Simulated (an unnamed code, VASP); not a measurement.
## Si: VASP beside the unnamed code

Contents of INCAR:

```
SYSTEM = Si
PREC = Accurate
ENCUT = 520
EDIFF = 1E-6
ISMEAR = 0
SIGMA = 0.15
LREAL = .FALSE.
LASPH = .TRUE.
NELM = 80
ALGO = Normal
ISIF = 2
LWAVE = .FALSE.
LCHARG = .FALSE.
GGA = PS
NBANDS = 26
```

File KPOINTS:

```
Automatic mesh
0
G
  10 10 10
  0 0 0
```

Contents of POSCAR:

```
Si
1.0
   -3.4962049428      3.4962049428      3.1745540881
    3.4962049428     -3.4962049428      3.1745540881
    3.4962049428      3.4962049428     -3.1745540881
Si
8
Direct
    0.2047947401      0.2047947401      0.2047947401
    0.5000000000      0.0000000000      0.2952052599
    0.2952052599      0.5000000000      0.0000000000
    0.0000000000      0.2952052599      0.5000000000
    0.7952052599      0.7952052599      0.7952052599
    0.5000000000      0.0000000000      0.7047947401
    0.7047947401      0.5000000000      0.0000000000
    0.0000000000      0.7047947401      0.5000000000
```

Input for the unnamed code:

```yaml
crystal:
  lattice:
    - [-3.4962049428, 3.4962049428, 3.1745540881]
    - [3.4962049428, -3.4962049428, 3.1745540881]
    - [3.4962049428, 3.4962049428, -3.1745540881]
  atoms:
    - { symbol: Si, position: [0.2047947401, 0.2047947401, 0.2047947401] }
    - { symbol: Si, position: [0.5, 0.0, 0.2952052599] }
    - { symbol: Si, position: [0.2952052599, 0.5, 0.0] }
    - { symbol: Si, position: [0.0, 0.2952052599, 0.5] }
    - { symbol: Si, position: [0.7952052599, 0.7952052599, 0.7952052599] }
    - { symbol: Si, position: [0.5, 0.0, 0.7047947401] }
    - { symbol: Si, position: [0.7047947401, 0.5, 0.0] }
    - { symbol: Si, position: [0.0, 0.7047947401, 0.5] }
basis:
  ecutwfc: 420
kpoints:
  mp_grid: { grid: [10, 10, 10] }
hamiltonian:
  xc: pbesol
  pseudopotentials: { kind: paw, paw: { folder: soft_1 } }
scf:
  occupations: { method: gaussian, width: 0.15 }
output:
  forces: true
  stress: true
  eigenvalues: true
  write_density: true
  write_potential: true
  elf: true
  volumetric_format: npy
```

Alike in both runs: task single point; functional PBEsol; k mesh 10 × 10 × 10; occupations gaussian, width 0.15 eV; no spin polarisation.

```csv
,VASP,unnamed code
version,VASP 6.6.1,unnamed code
potentials or method,"VASP PAW PBE potentials, release 64 (Si)","scalar-relativistic, plane waves, PAW"
plane-wave cutoff (eV),520,420
valence electrons in the cell,32,32
```

|  | VASP | unnamed code | unnamed code less VASP |
| --- | --- | --- | --- |
| gap on the k mesh at the Fermi level (eV) | none | none | - |
| pressure (GPa) | -6.2 | -6.3 | -0.10 |
| traceless stress, the component that is largest in VASP (GPa) | 7.47 | 7.46 | -0.005 |
| rms of the force components (eV/Å) | 0.299 | 0.298 | -0.0003 |

VASP's potentials were made for PBE, not for PBEsol, and the unnamed code warns of the same on its side. Atom by atom the forces differ by 0.006 eV/Å (rms over components). A gap of «none» marks a metal or a gap that the smearing closes.

Run times:

- unnamed code: 3.7 s of wall time on 4 threads of an AMD EPYC 9R45 (Zen 5), started by `dft run input.yaml --threads 4 --pin off --max-ram 8192MiB --backend cpu --events-out ev --progress --plain --runs-dir out`.

Each time is that of a single run on a host shared with other jobs, which can slow it. A run may also have computed things that aren't shown. The unnamed code was a development build. These times show the scale of the cost.
